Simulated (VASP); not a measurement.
# Zr2N (P1) in VASP: notebook

The runs below take Zr2N through single point, with r2SCAN.

Program: VASP 6.6.1. These are calculated values, not measurements. Logs are shortened: lines on timing, memory, paths and dates and some standing lists are left out, and cuts for length are marked.

### Step 1. The cell of the first run

The typed cell holds 6 atoms: a = 5.412 Å, b = 5.369 Å, c = 3.332 Å, α = 89.64°, β = 90.22°, γ = 88.64°.

### Step 2. Single point, r2SCAN

Input file POSCAR:

```
Zr2N
1.0
    5.4116920015      0.0641810053     -0.0105989888
    0.0641810053      5.3685145407      0.0170933839
   -0.0064768525      0.0104454613      3.3323188630
Zr N
4 2
Direct
    0.3053222183      0.2989288023      0.0078890123
    0.7103364472      0.6874281378     -0.0024307968
    0.8029136314      0.2149180654      0.5113314201
    0.2067698786      0.7950469328      0.4891571630
    0.0011679288      0.0049348488     -0.0003489199
    0.5006021249      0.5102645533      0.5057727432
```

Input file INCAR.step1:

```
PREC = Accurate
ENCUT = 520
ISMEAR = 0
SIGMA = 0.1
LREAL = F
LASPH = T
NELM = 60
NBANDS = 38
GGA = PE
ALGO = Normal
EDIFF = 1E-4
LWAVE = T
LCHARG = F
```

Input file INCAR.step2:

```
PREC = Accurate
ENCUT = 520
EDIFF = 1E-7
ISMEAR = 0
SIGMA = 0.1
LREAL = F
LASPH = T
NELM = 60
ALGO = Normal
ISIF = 2
LWAVE = F
LCHARG = F
METAGGA = R2SCAN
LMIXTAU = T
NBANDS = 38
ISTART = 1
```

Input file KPOINTS:

```
regular mesh
0
Gamma
  1 1 1
```

Potentials or basis: VASP PAW PBE potentials, release 64 (Zr_sv, N).

Started as:

```
> cat potpaw_PBE.64/Zr_sv/POTCAR potpaw_PBE.64/N/POTCAR > POTCAR
> cp INCAR.step1 INCAR
> mpirun -np 1 vasp_gam > vasp.out
> cp INCAR.step2 INCAR
> mpirun -np 1 vasp_gam > vasp.out
```

OUTCAR:

```text
PREC = Accurate
   ENCUT = 520
   EDIFF = 1E-7
   ISMEAR = 0
   LREAL = F
   LASPH = T
   NELM = 60
   ISIF = 2
   METAGGA = R2SCAN
   ISTART = 1

 ion  position               nearest neighbor table
   1  0.305  0.299  0.008-   6 2.29   6 2.29   5 2.31   2 3.06   4 3.15   3 3.19   3 3.19   4 3.19
                             4 3.20   3 3.22   3 3.24   4 3.27   2 3.79
   2  0.710  0.687  0.998-   6 2.22   6 2.26   5 2.35   3 3.05   1 3.06   3 3.08   4 3.21   4 3.23
                             4 3.24   4 3.24   3 3.30   3 3.37   1 3.79
   3  0.803  0.215  0.511-   5 2.23   6 2.25   5 2.30   2 3.05   2 3.08   4 3.10   1 3.19   1 3.19
                             1 3.22   1 3.24   2 3.30   2 3.37   4 3.85
   4  0.207  0.795  0.489-   6 2.18   5 2.25   5 2.32   3 3.10   1 3.15   1 3.19   1 3.20   2 3.21
                             2 3.23   2 3.24   2 3.24   1 3.27   3 3.85
   5  0.001  0.005  1.000-   3 2.23   4 2.25   3 2.30   1 2.31   4 2.32   2 2.35
   6  0.501  0.510  0.506-   4 2.18   2 2.22   3 2.25   2 2.26   1 2.29   1 2.29

  LATTYP: Found a triclinic cell.
 ALAT       =     5.3689253821
 B/A-ratio  =     1.4367094724
 C/A-ratio  =     0.6206719765
 COS(alpha) =     0.0016698366
 COS(beta)  =     0.0062948376
 COS(gamma) =     0.7127372417

  Lattice vectors:

 A1 = (  -0.0641810053,  -5.3685145407,  -0.0170933839)
 A2 = (  -5.4758730068,  -5.4326955460,  -0.0064943951)
 A3 = (   0.0064768525,  -0.0104454613,  -3.3323188630)

Analysis of symmetry for initial positions (statically):
=====================================================================
 Subroutine PRICEL returns:
 Original cell was already a primitive cell.

 Routine SETGRP: Setting up the symmetry group for a
 triclinic supercell.

 Subroutine GETGRP returns: Found  1 space group operations
 (whereof  1 operations were pure point group operations)
 out of a pool of  2 trial point group operations.

The static configuration has the point symmetry C_1 .

Analysis of symmetry for dynamics (positions and initial velocities):
=====================================================================
 Subroutine PRICEL returns:
 Original cell was already a primitive cell.

 Routine SETGRP: Setting up the symmetry group for a
 triclinic supercell.

 Subroutine GETGRP returns: Found  1 space group operations
 (whereof  1 operations were pure point group operations)
 out of a pool of  2 trial point group operations.

The dynamic configuration has the point symmetry C_1 .

 Subroutine INISYM returns: Found  1 space group operations
 (whereof  1 operations are pure point group operations),
 and found     1 'primitive' translations

----------------------------------------------------------------------------------------

                                     Primitive cell

  volume of cell :      96.7979

  direct lattice vectors                    reciprocal lattice vectors
     5.411692001  0.064181005 -0.010598989     0.184812025 -0.002210608  0.000366139
     0.064181005  5.368514541  0.017093384    -0.002210608  0.186299567 -0.000588270
    -0.006476852  0.010445461  3.332318863     0.000599165 -0.000962669  0.300095512

  length of vectors
     5.412082950  5.368925382  3.332341528     0.184825609  0.186313611  0.300097654

  position of ions in fractional coordinates (direct lattice)
     0.305322218  0.298928802  0.007889012
     0.710336447  0.687428138  0.997569203
     0.802913631  0.214918065  0.511331420
     0.206769879  0.795046933  0.489157163
     0.001167929  0.004934849  0.999651080
     0.500602125  0.510264553  0.505772743

  ion indices of the primitive-cell ions
   primitive index   ion index
                 1           1
                 2           2
                 3           3
                 4           4
                 5           5
                 6           6

----------------------------------------------------------------------------------------

 KPOINTS: regular mesh

Automatic generation of k-mesh.
 Grid dimensions read from file:
 generate k-points for:    1    1    1

 Generating k-lattice:

  Cartesian coordinates                     Fractional coordinates (reciprocal lattice)
     0.184812025 -0.002210608  0.000366139     1.000000000 -0.000000000  0.000000000
    -0.002210608  0.186299567 -0.000588270    -0.000000000  1.000000000  0.000000000
     0.000599165 -0.000962669  0.300095512     0.000000000 -0.000000000  1.000000000

  Length of vectors
     0.184825609  0.186313611  0.300097654

  Shift w.r.t. Gamma in fractional coordinates (k-lattice)
     0.000000000  0.000000000  0.000000000

 Subroutine IBZKPT returns following result:
 ===========================================

 Found      1 irreducible k-points:

 Following reciprocal coordinates:
            Coordinates               Weight
  0.000000  0.000000  0.000000      1.000000
   k-points           NKPTS =      1   k-points in BZ     NKDIM =      1   number of bands    NBANDS=     38
   number of dos      NEDOS =    301   number of ions     NIONS =      6
   total plane-waves  NPLWV =  44800
   dimension x,y,z NGX =    40 NGY =   40 NGZ =   28
   dimension x,y,z NGXF=    80 NGYF=   80 NGZF=   56
   ions per type =               4   2
   NGX,Y,Z   is equivalent  to a cutoff of  12.29, 12.39, 13.97 a.u.
   NGXF,Y,Z  is equivalent  to a cutoff of  24.57, 24.77, 27.94 a.u.
 SYSTEM =  unknown system
   PREC   = accura    normal or accurate (medium, high low for compatibility)
   ISTART =      1    job   : 0-new  1-cont  2-samecut
   ICHARG =      0    charge: 1-file 2-atom 10-const
   ISPIN  =      1    spin polarized calculation?
   LNONCOLLINEAR =      F non collinear calculations
   LSORBIT =      F    spin-orbit coupling
   LASPH  =      T    aspherical Exc in radial PAW
   ENCUT  =  520.0 eV  38.22 Ry    6.18 a.u.  10.06  9.98  6.20*2*pi/ulx,y,z
   NELM   =     60;   NELMIN=  2; NELMDL=  0     # of ELM steps
   EDIFF  = 0.1E-06   stopping-criterion for ELM
   LREAL  =      F    real-space projection
   EDIFFG = 0.1E-05   stopping-criterion for IOM
   NSW    =      0    number of steps for IOM
   IBRION =     -1    ionic relax: 0-MD 1-quasi-New 2-CG
   NFREE  =      0    steps in history (QN), initial steepest desc. (CG)
   ISIF   =      2    stress and relaxation
   ISYM   =      2    0-nonsym 1-usesym 2-fastsym
   POTIM  = 0.5000    time-step for ionic-motion
   TEBEG  =    0.0;   TEEND  =   0.0 temperature during run
   PSTRESS=    0.0 pullay stress
   NELECT =      58.0000    total number of electrons
   NUPDOWN=      -1.0000    fix difference up-down
   EMIN   =  10.00;   EMAX   =-10.00  energy-range for DOS
   EFERMI =   0.00;   METHOD = LEGACY
   ISMEAR =     0;   SIGMA  =   0.10  broadening in eV -4-tet -1-fermi 0-gaus
   EFERMI_NEDOS =   21; number of points for ismear=-14 and -15
   IALGO  =     38    algorithm
   IMIX   =      4    mixing-type and parameters
     AMIX     =   0.40;   BMIX     =  1.00
     AMIX_MAG =   1.60;   BMIX_MAG =  1.00
  volume/ion in A,a.u.               =      16.13       108.87
  Fermi-wavevector in a.u.,A,eV,Ry     =   1.380158  2.608120 25.916866  1.904836
  Thomas-Fermi vector in A             =   2.505061
   LORBIT       =      0    0 simple, 1 ext, 2 COOP (PROOUT), +10 PAW based schemes
   METAGGA = R2SCAN    functional components
   LHFCALC =     F    Hartree Fock is set to
   AEXX    =    0.0000 exact exchange contribution
   IVDW    =     0    specifies the selected vdW correction
   LEPSILON=     F    determine dielectric tensor
   LRPA    =     F    only Hartree local field effects (RPA)
 non-spin polarized calculation
 Gauss-broadening in eV      SIGMA  =   0.10
  energy-cutoff  :      520.00
  volume of cell :       96.80
 maximum number of plane-waves:      1294
   NGX = 21   NGY = 19   NGZ = 13

 number of electron      58.0000000 magnetization

 Free energy of the ion-electron system (eV)
  ---------------------------------------------------
  ext. energy  EPLUGINS =         0.00000000
  ---------------------------------------------------
  free energy    TOTEN  =      -114.12198421 eV

  energy without entropy =     -114.01259542  energy(sigma->0) =     -114.06728981

 E-fermi :  10.6711     XC(G=0): -12.4977

 val. band max:       10.6522533610   @ k =   0.0000   0.0000   0.0000
 cond. band min:      10.6897638476   @ k =   0.0000   0.0000   0.0000
 fundamental gap:      0.0375104866
 Fermi energy:        10.6710951537

 k-point     1 :       0.0000    0.0000    0.0000
  band No.  band energies     occupation
      1     -40.6510      2.00000
      2     -40.5108      2.00000
      3     -40.3839      2.00000
      4     -40.2758      2.00000
      5     -18.9069      2.00000
      6     -18.2463      2.00000
[... 30 lines left out ...]
     37      12.9295      0.00000
     38      13.0748      0.00000

------------------------ aborting loop because EDIFF is reached ----------------------------------------

  FORCE on cell =-STRESS in cart. coord.  units (eV):
  Direction    XX          YY          ZZ          XY          YZ          ZX
  --------------------------------------------------------------------------------------
  -------------------------------------------------------------------------------------
  Total        3.5178319      1.8302627     12.5003163      0.5570509      0.1304109     -0.1886169
  in kB       58.2263459     30.2940882    206.9023676      9.2201789      2.1585316     -3.1219438
  external PRESSURE =      98.4742672 kB  Pullay stress =       0.0000000 kB

 VOLUME and BASIS-vectors are now :
 -----------------------------------------------------------------------------
  energy-cutoff  :      520.00
  volume of cell :       96.80
      direct lattice vectors                 reciprocal lattice vectors
     5.411692001  0.064181005 -0.010598989     0.184812025 -0.002210608  0.000366139
     0.064181005  5.368514541  0.017093384    -0.002210608  0.186299567 -0.000588270
    -0.006476852  0.010445461  3.332318863     0.000599165 -0.000962669  0.300095512

 POSITION                                       TOTAL-FORCE (eV/Angst)
 -----------------------------------------------------------------------------------
      1.67144      1.62448      0.02816        -0.092655     -0.770354     -0.256960
      3.88178      3.74648      3.32844         0.090422     -0.683697     -0.179346
      4.35560      1.21066      1.69908         1.024298     -1.077194      0.074660
      1.16683      4.28660      1.64143         0.802491      0.178675      0.236654
      0.00016      0.03701      3.33123        -0.988731     -0.396661      0.002346
      2.73858      2.77677      1.68881        -0.835825      2.749230      0.122645
 -----------------------------------------------------------------------------------
    total drift:                                0.001294      0.002051      0.000088

  FREE ENERGIE OF THE ION-ELECTRON SYSTEM (eV)
  ---------------------------------------------------
  free  energy   TOTEN  =      -114.1219842132 eV

  energy  without entropy=     -114.0125954160  energy(sigma->0) =     -114.06728981
```

It took 2.7 min on 1 thread of Intel Xeon 8259CL, shared host; peak memory 0.21 GiB.

What came out:

```
Free energy   : -114.1220 eV
Pressure      : 9.8 GPa
Largest force : 2.876 eV/Å
```

Forces in eV/Å, atoms in the order of the input:
```
Zr  -0.093 -0.770 -0.257
Zr   0.090 -0.684 -0.179
Zr   1.024 -1.077  0.075
Zr   0.802  0.179  0.237
N   -0.989 -0.397  0.002
N   -0.836  2.749  0.123
```

Stress tensor (GPa, compression positive):
```
 5.82  0.92 -0.31
 0.92  3.03  0.22
-0.31  0.22 20.69
```

Levels at points of the mesh, in eV from the Fermi level:
```csv
k point,band 26,band 27,band 28,band 29,band 30,band 31,band 32,band 33
"(0.00, 0.00, 0.00)",-2.99,-0.69,-0.22,-0.02,0.02,0.41,0.47,0.59
```

Caveat: the k points lie up to 1.89 Å⁻¹ apart; the PAW data sets were made with another functional, which shifts forces and pressure a little.

### Step 3. Single point, r2SCAN

POSCAR is that of step 2.

INCAR.step1, as its differences from that of step 2:

```diff
@@ -6,3 +6,3 @@
 LASPH = T
-NELM = 60
+NELM = 80
 NBANDS = 38
```

INCAR.step2, as its differences from that of step 2:

```diff
@@ -2,3 +2,3 @@
 ENCUT = 520
-EDIFF = 1E-7
+EDIFF = 1E-6
 ISMEAR = 0
@@ -7,3 +7,3 @@
 LASPH = T
-NELM = 60
+NELM = 80
 ALGO = Normal
```

Input file KPOINTS:

```
Automatic mesh
0
Gamma
  1 1 2
```

Potentials or basis: VASP PAW PBE potentials, release 64 (Zr_sv, N).

Started as:

```
> cat potpaw_PBE.64/Zr_sv/POTCAR potpaw_PBE.64/N/POTCAR > POTCAR
> cp INCAR.step1 INCAR
> mpirun -np 1 vasp_std > vasp.out
> cp INCAR.step2 INCAR
> mpirun -np 1 vasp_std > vasp.out
```

Run time: 2.2 min. Hardware: 1 thread of Intel Xeon 8259CL, shared host; peak memory 0.21 GiB.

It converged, with:

| Quantity | Value |
| --- | --- |
| Free energy | -117.4719 eV |
| Pressure | 4.0 GPa |
| Largest force | 2.470 eV/Å |
| Band gap on the k mesh | zero (bands 29 and 30 overlap by 1.80 eV) |

Forces on the atoms (eV/Å):
```
Zr   0.223  0.031 -0.166
Zr  -0.585  0.758 -0.066
Zr   1.600 -1.868 -0.223
Zr  -1.054  1.633  0.370
N   -0.317 -0.677  0.095
N    0.133  0.123 -0.011
```

Stress tensor (GPa, compression positive):
```
 5.90 -3.62  0.42
-3.62  7.61 -0.59
 0.42 -0.59 -1.65
```

Levels at points of the mesh, in eV from the Fermi level:
```
           k point  band 26  band 27  band 28  band 29  band 30  band 31  band 32  band 33
(0.00, 0.00, 0.00)    -2.82    -0.56    -0.05     0.06     0.11     0.52     0.56     0.67
(0.00, 0.00, 0.50)    -2.08    -2.01    -1.92    -1.88    -1.73     1.25     1.38     2.46
```

Caveat: the k points lie up to 1.17 Å⁻¹ apart, too coarse for converged energies and pressures of a metal; the PAW data sets were made with another functional, which shifts forces and pressure a little.

### Step 4. Single point, r2SCAN

POSCAR is that of step 3.

Input file INCAR.step1:

```
SYSTEM = Zr2N
PREC     = Accurate       ! precision mode
ENCUT    = 520            ! plane-wave cutoff, eV
ISMEAR   = 0              ! smearing method
SIGMA    = 0.1            ! smearing width, eV
LREAL    = .FALSE.        ! projectors in reciprocal space
LASPH    = .TRUE.         ! aspherical terms in the spheres
NELM     = 100            ! most SCF steps
NBANDS   = 38             ! bands
GGA      = PE             ! functional
ALGO     = Normal         ! electronic algorithm
EDIFF    = 1E-4           ! SCF threshold, eV
LWAVE    = .TRUE.         ! write WAVECAR
LCHARG   = .FALSE.        ! write CHGCAR
```

Input file INCAR.step2:

```
SYSTEM = Zr2N
PREC     = Accurate       ! precision mode
ENCUT    = 520            ! plane-wave cutoff, eV
EDIFF    = 1E-7           ! SCF threshold, eV
ISMEAR   = 0              ! smearing method
SIGMA    = 0.1            ! smearing width, eV
LREAL    = .FALSE.        ! projectors in reciprocal space
LASPH    = .TRUE.         ! aspherical terms in the spheres
NELM     = 100            ! most SCF steps
ALGO     = Normal         ! electronic algorithm
ISIF     = 2              ! what is computed and relaxed
LWAVE    = .FALSE.        ! write WAVECAR
LCHARG   = .FALSE.        ! write CHGCAR
METAGGA  = R2SCAN         ! meta-GGA
LMIXTAU  = .TRUE.       
NBANDS   = 38             ! bands
ISTART   = 1
```

Input file KPOINTS:

```
Automatic mesh
0
G
  2 2 4
  0 0 0
```

Started as:

```
> cat potpaw_PBE.64/Zr_sv/POTCAR potpaw_PBE.64/N/POTCAR > POTCAR
> cp INCAR.step1 INCAR
> mpirun -np 1 vasp_std > vasp.out
> cp INCAR.step2 INCAR
> mpirun -np 1 vasp_std > vasp.out
```

Run time: 5 min. Hardware: 1 thread of Intel Xeon 8259CL, shared host; peak memory 0.22 GiB.

The run converged. Its results:

```yaml
Free_energy: -117.6871 eV
Pressure: 0.4 GPa
Largest_force: 1.720 eV/Å
Band_gap_on_the_k_mesh: zero (bands 29 and 30 overlap by 2.35 eV)
```

Forces on the atoms (eV/Å):
```
Zr  -0.827 -0.501 -0.165
Zr   0.550  1.622  0.161
Zr   0.245 -0.555 -0.287
Zr  -0.450  0.426  0.423
N    0.199 -0.439  0.055
N    0.283 -0.553 -0.187
```

Stress tensor (GPa, compression positive):
```
 0.10 -3.58  0.70
-3.58  2.26 -0.67
 0.70 -0.67 -1.13
```

Levels at points of the mesh, in eV from the Fermi level:
```tsv
k point	band 26	band 27	band 28	band 29	band 30	band 31	band 32	band 33
(0.00, 0.00, 0.00)	-2.02	0.07	0.74	0.80	0.90	1.29	1.36	1.48
(0.50, 0.00, 0.00)	-2.09	-1.06	-1.01	1.32	1.45	1.57	1.58	1.91
(0.00, 0.50, 0.00)	-2.02	-1.19	-0.79	1.24	1.44	1.66	1.67	1.79
(0.50, 0.50, 0.00)	-1.64	-1.14	-0.94	0.82	1.06	1.42	1.53	1.57
(0.00, 0.00, 0.50)	-1.37	-1.32	-1.21	-1.14	-1.03	1.97	2.13	3.25
(0.50, 0.00, 0.50)	-1.70	-1.12	-1.06	-0.95	-0.72	1.39	1.81	3.34
(0.00, 0.50, 0.50)	-1.77	-1.08	-1.00	-0.89	-0.86	1.46	1.72	3.32
(0.50, 0.50, 0.50)	-1.56	-0.82	-0.74	-0.49	-0.36	1.10	1.15	2.57
```

Caveat: the k points lie up to 0.59 Å⁻¹ apart, too coarse for converged energies and pressures of a metal; the PAW data sets were made with another functional, which shifts forces and pressure a little.

### Step 5. Summary

```tsv
k mesh	gap on the mesh (eV)	pressure (GPa)	largest force (eV/Å)
1 × 1 × 1	-	9.8	2.88
1 × 1 × 2	none	4.0	2.47
2 × 2 × 4	none	0.4	1.72
```

Alike in all rows: task single point; level r2SCAN; potentials or basis VASP PAW PBE potentials, release 64 (Zr_sv, N); no spin polarisation; cell as given; cutoff (eV) 520; smearing gaussian 0.1 eV.

Caveats: all runs use coarse meshes; the PAW data sets were made with another functional, which shifts forces and pressure a little.

Absolute energies hang on the potentials; compare differences alone.
